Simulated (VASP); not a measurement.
MnGa3, 4 atoms in the cell. Symmetry: Fm-3m, No. 225, cubic system. The conventional cell has a = 6.354 Å, b = 6.354 Å, c = 6.354 Å, α = 90.00°, β = 90.00°, γ = 90.00°. Ga (site symmetry -43m) has 10 Ga at 2.75 to 3.18 Å and 4 Mn at 2.75 Å within 3.6 Å. Ga (site symmetry m-3m) has 8 Ga at 2.75 Å and 6 Mn at 3.18 Å within 3.6 Å. Within 3.6 Å of Mn (site symmetry m-3m) lie 14 Ga at 2.75 to 3.18 Å. 

| Property | Result |
| --- | --- |
| Program | VASP 6.6.1 |
| Task | single point |
| Functional | PBEsol |
| Potentials or basis | VASP PAW PBE potentials, release 64 (Ga_d, Mn_pv) |
| Cutoff | 520 eV |
| k mesh | 12 × 12 × 12 |
| Occupations | gaussian, width 0.1 eV |
| Spin | collinear spin, zero start |
| Starting moments | [0.0, 0.0, 0.0, 0.0] μB |
| Fixed moment | 0 μB |
| Dipole correction | no |
| Further INCAR settings | ALGO = Fast; EDIFF = 1e-06; NBANDS = 38 |

Potentials or basis: VASP PAW PBE potentials, release 64 (Ga_d, Mn_pv).

Launch:

```console
$ cat potpaw_PBE.64/Ga_d/POTCAR potpaw_PBE.64/Mn_pv/POTCAR > POTCAR
$ mpirun -np 1 vasp_std > vasp.out
```

Hardware: 1 thread of Oxide Virtual Turin-like Processor, with other jobs on the host.

Estimate the wall time of this run.

Wall time 10 min on 1 thread of Oxide Virtual Turin-like Processor, on a shared host, peak memory 0.38 GiB. Counts: scf iterations 15, k points 72.
